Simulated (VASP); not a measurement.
ZrH5: relaxation of cell and atoms with PBE

Crystal: ZrH5.

```
Zr H
1.0
     2.29162   -2.39201    0.00000
     2.29162    2.39201    0.00000
     0.00000    0.00000    5.37744
Zr H
1 5
Direct
  0.50000 0.50000 0.38545
  0.78402 0.21598 0.74908
  0.21598 0.78402 0.74908
  0.50000 0.50000 0.65961
  0.88204 0.11796 0.22591
  0.11796 0.88204 0.22591
```

The cell was generated, and may not be a known phase.

- Program: VASP 6.6.1
- Task: relaxation of cell and atoms
- Functional: PBE
- Potentials or basis: VASP PAW PBE potentials, release 64 (Zr_sv, H)
- Cutoff: 500 eV
- k mesh: 5 × 5 × 3
- Occupations: gaussian, width 0.2 eV
- Spin: no spin polarisation
- Dipole correction: no
- Further INCAR settings: ALGO = Normal; EDIFF = 1e-07; IBRION = 2; EDIFFG = -0.08; NSW = 36; ISIF = 3

```json
{"Relaxed volume": "8.15 Å³/atom", "Relaxed cell": "a = 3.348 Å, b = 3.348 Å, c = 4.917 Å, α = 90.00°, β = 90.00°, γ = 117.45°", "Space group after relaxing (to 0.1 Å)": "Cmm2 (No. 35)", "Energy gained by relaxing": "764.8 meV/atom", "Ionic steps": "21", "Pressure after relaxing": "0.5 GPa", "Largest force after relaxing": "0.071 eV/Å", "Band gap on the k mesh": "zero (an odd number of electrons rules out a gap without spin polarisation)"}
```

Forces in eV/Å, atoms in the order of the input:
```
Zr   0.000  0.000  0.043
H    0.000 -0.059 -0.039
H    0.000  0.059 -0.039
H    0.000  0.000 -0.061
H    0.000  0.029  0.048
H    0.000 -0.029  0.048
```

Stress tensor (GPa, compression positive):
```
0.21 0.00 0.00
0.00 0.87 0.00
0.00 0.00 0.37
```

The path:
```
step  energy change (eV)  largest force (eV/Å)  pressure (GPa)  volume (Å³)
   1              0.0000                8.2791            0.23        58.95
   2             -1.5217                2.8205           -9.46        58.93
   3             -1.5655                2.2480           -8.97        58.97
   4             -2.6254                2.2420           -7.38        54.62
   5             -3.7966                2.2438           16.47        42.29
   6             -3.9311                0.7191            2.35        46.85
   7             -4.0040                0.4923            6.07        45.32
   8             -4.0067                0.4924            7.02        44.98
   9             -4.3033                0.6092            2.25        46.48
  10             -4.3682                1.1528           -1.11        47.94
  11             -4.3741                1.0416           -0.48        47.62
  12             -4.4629                0.6356           -1.91        47.85
  13             -4.4629                0.6764           -1.94        47.86
  14             -4.5371                0.5063            0.40        47.38
  15             -4.5531                0.3777            2.13        47.06
  16             -4.5736                0.1928            1.60        47.74
  17             -4.5750                0.3876            1.47        47.96
  18             -4.5857                0.0983           -0.34        48.96
  19             -4.5857                0.0981           -0.34        48.96
  20             -4.5876                0.0851           -0.05        48.94
  21             -4.5890                0.0707            0.48        48.92
```

Final structure:
```
Zr H
1.0
     1.73826   -2.86164    0.00000
     1.73826    2.86164    0.00000
     0.00000    0.00000    4.91744
Zr H
1 5
Direct
  0.50000 0.50000 0.37111
  0.67832 0.32168 0.70237
  0.32168 0.67832 0.70237
  0.50000 0.50000 0.75750
  0.83852 0.16148 0.23085
  0.16148 0.83852 0.23085
```

Levels at points of the mesh, in eV from the Fermi level:
```
           k point  band 6  band 7  band 8  band 9  band 10  band 11  band 12
(0.00, 0.00, 0.00)   -7.94   -0.86   -0.71   -0.40     0.28     0.49     2.01
```

Wall time 2.8 min on 1 thread of Intel Xeon 8481C, on a shared host, peak memory 0.17 GiB.

Caveat: the k points lie up to 0.43 Å⁻¹ apart in the final cell, too coarse for converged energies and pressures of a metal; the volume moved by over 15 % at a fixed basis, so the end points are rough; an odd number of electrons without spin polarisation forces a metal; a magnetic or distorted state may lie lower; the relaxation stopped at a loose force limit of 0.08 eV/Å, so its end isn't a converged minimum.
